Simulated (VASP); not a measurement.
**Ir: single point with PBE**

The system is Ir.

```
Ir
1.0
     0.00000    1.93808    1.93808
     1.93808    0.00000    1.93808
     1.93808    1.93808    0.00000
Ir
1
Direct
  0.00000 0.00000 0.00000
```

```json
{
  "Program": "VASP 6.6.1",
  "Task": "single point",
  "Functional": "PBE",
  "Potentials or basis": "VASP PAW PBE potentials, release 64 (Ir)",
  "Cutoff": "500 eV",
  "k mesh": "8 × 8 × 8",
  "Occupations": "gaussian, width 0.05 eV",
  "Spin": "no spin polarisation",
  "Dipole correction": "no",
  "Further INCAR settings": "ALGO = Normal; EDIFF = 1e-06; NBANDS = 10"
}
```

```yaml
Pressure: 0.3 GPa
Band_gap_on_the_k_mesh: zero (an odd number of electrons rules out a gap without spin polarisation)
```

Levels at points of the mesh, in eV from the Fermi level:
```tsv
k point	band 1	band 2	band 3	band 4	band 5	band 6	band 7	band 8
(0.00, 0.00, 0.00)	-10.87	-3.77	-3.77	-3.77	-1.19	-1.19	14.31	19.75
(0.50, 0.00, 0.00)	-7.86	-3.86	-3.86	-0.74	0.80	0.80	6.92	13.86
(0.50, 0.50, 0.00)	-7.63	-7.09	0.77	1.34	1.34	1.64	10.07	11.52
```

Wall time 3.1 s on 1 thread of Intel Xeon 8481C (shared host), peak memory 0.13 GiB.

Caveat: spin-orbit coupling is left out, which moves the levels of the heavy elements.
